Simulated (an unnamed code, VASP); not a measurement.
Hf2TaN2: VASP beside the unnamed code

```
Hf Ta N
1.0
     3.74670    0.00000    0.00000
     0.00000    3.74670    0.00000
     0.00000    0.00000    5.19611
Hf Ta N
2 1 2
Direct
  0.00000 0.50000 0.50000
  0.50000 0.00000 0.50000
  0.00000 0.00000 0.00000
  0.50000 0.50000 0.24718
  0.50000 0.50000 0.75282
```

Change from the starting cell: species swapped into the CeMg2Si2 type (P4/mmm, No. 123).

Alike in both runs: functional PBE; k mesh 10 × 10 × 8; occupations gaussian, width 0.1 eV; no spin polarisation.

The unnamed code relaxed the structure, and its values are those at the end. VASP's run is a single point on that final structure, the one shown.

|  | VASP | unnamed code |
| --- | --- | --- |
| version | VASP 6.6.1 | unnamed code |
| potentials or method | VASP PAW PBE potentials, release 64 (Hf_pv, Ta_pv, N) | scalar-relativistic, plane waves, PAW |
| plane-wave cutoff (eV) | 520 | 420 |
| valence electrons in the cell | 41 | 75 |

The unnamed code gave:

```
gap on the k mesh at the Fermi level (eV) : none
pressure (GPa)                            : 0.0
rms of the force components (eV/Å)        : 0.000
```

Q: Which values does VASP return?

A: gap on the k mesh at the Fermi level (eV): none; pressure (GPa): -1.2; rms of the force components (eV/Å): 0.043.

A gap of «none» marks a metal or a gap that the smearing closes. VASP's potentials hold 41 valence electrons a cell and the unnamed code's 75, so a difference there can come from the potentials and not from the codes.

Spin-orbit coupling is off throughout.

Run times:

|  | VASP | unnamed code |
| --- | --- | --- |
| wall time | not given | 5.3 min |
| run on | 1 core | 1 thread |
| processor | Intel Xeon 6975P-C (Granite Rapids) | Intel Xeon at 2.5 GHz (Skylake/Cascade Lake) |
| launch command | `mpirun -np 1 vasp_std > vasp.out` | `dft run input.yaml --threads 1 --pin off --max-ram 2560MiB --backend cpu --events-out ev --progress --plain --runs-dir out` |

Each time is that of a single run on a shared host, so it is rough. The unnamed code's time covers its whole relaxation, of 6 steps. The unnamed code was a development build.
